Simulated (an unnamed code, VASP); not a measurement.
# One calculation of K2S, two programs

Contents of POSCAR:

```
K2S
1.0
    3.5297251302      3.5297251302      0.0000000000
   -3.5297251302      3.5297251302      0.0000000000
    0.0000000000      3.5297251302      3.5297251302
K S
2 1
Direct
    0.2500000000      0.7500000000      0.5000000000
    0.7500000000      0.2500000000      0.5000000000
    0.0000000000      0.0000000000      0.0000000000
```

The input INCAR.step1:

```
SYSTEM = K2S
PREC     = Accurate       ! precision mode
ENCUT    = 550            ! plane-wave cutoff, eV
ISMEAR   = 0              ! smearing method
SIGMA    = 0.01           ! smearing width, eV
LREAL    = .FALSE.        ! projectors in reciprocal space
LASPH    = .TRUE.         ! aspherical terms in the spheres
NELM     = 120            ! most SCF steps
NBANDS   = 19             ! bands
GGA      = PE             ! functional
ALGO     = Normal         ! electronic algorithm
EDIFF    = 1E-5           ! SCF threshold, eV
LWAVE    = .TRUE.         ! write WAVECAR
LCHARG   = .FALSE.        ! write CHGCAR
GGA_COMPAT= .FALSE.
```

File INCAR.step2:

```
SYSTEM = K2S
PREC     = Accurate       ! precision mode
ENCUT    = 550            ! plane-wave cutoff, eV
EDIFF    = 1E-6           ! SCF threshold, eV
ISMEAR   = 0              ! smearing method
SIGMA    = 0.01           ! smearing width, eV
LREAL    = .FALSE.        ! projectors in reciprocal space
LASPH    = .TRUE.         ! aspherical terms in the spheres
NELM     = 120            ! most SCF steps
ALGO     = Normal         ! electronic algorithm
ISIF     = 2              ! what is computed and relaxed
LWAVE    = .FALSE.        ! write WAVECAR
LCHARG   = .FALSE.        ! write CHGCAR
METAGGA  = R2SCAN         ! meta-GGA
LMIXTAU  = .TRUE.       
NBANDS   = 19             ! bands
ISTART   = 1            
GGA_COMPAT= .FALSE.
```

KPOINTS

```
Automatic mesh
0
G
  6 6 6
  0 0 0
```

Input for the unnamed code:

```yaml
crystal:
  lattice:
    - [3.52972513022, 3.52972513022, 0.0]
    - [-3.52972513022, 3.52972513022, 0.0]
    - [0.0, 3.52972513022, 3.52972513022]
  atoms:
    - { symbol: K, position: [0.25, 0.75, 0.5] }
    - { symbol: K, position: [0.75, 0.25, 0.5] }
    - { symbol: S, position: [0.0, 0.0, 0.0] }
kpoints:
  mp_grid: { grid: [6, 6, 6] }
scf:
  occupations: { method: fixed }
  convergence: { dr2_threshold: 1.0e-10 }
hamiltonian:
  xc: r2scan
  pseudopotentials: { kind: paw }
output:
  forces: true
  stress: true
  eigenstates:
    kpoints:
      - [0.0, 0.0, 0.0]
      - [-0.5, 0.5, 0.0]
      - [-0.5, -0.5, -0.5]
      - [0.0, 0.0, -0.5]
      - [0.0, -0.5, -0.5]
      - [0.0, 0.5, 0.0]
      - [-0.5, 0.0, 0.0]
      - [-0.5, 0.0, -0.5]
  eigenvalues: true
```

Alike in both runs: task single point; functional r2SCAN; k mesh 6 × 6 × 6; no spin polarisation.

```csv
,VASP,unnamed code
version,VASP 6.6.1,unnamed code
potentials or method,"VASP PAW PBE potentials, release 64 (K_sv, S)","PAW with the unnamed code's default frozen-core files, scalar-relativistic"
plane-wave cutoff (eV),550,500
occupations,"gaussian, width 0.01 eV",fixed
valence electrons in the cell,24,24
```

VASP gave:

* gap on the k mesh at the Fermi level (eV): 3.12
* pressure (GPa): 4.1

Task: What did the unnamed code give for the same quantities?

Result: gap on the k mesh at the Fermi level (eV): 3.12; pressure (GPa): 4.0.

VASP's potentials were made for PBE, not for r2SCAN.

How long it took:

- unnamed code: 5.3 s of wall time on 1 thread of an Arm Neoverse V2, started by `dft run input.yaml --threads 1 --pin off --max-ram 3072MiB --backend cpu --events-out ev --progress --plain --runs-dir out`.

Each time is that of a single run on a shared host, so it is rough. A time includes anything else that the run computed. The unnamed code was a development build. These times show the scale of the cost.
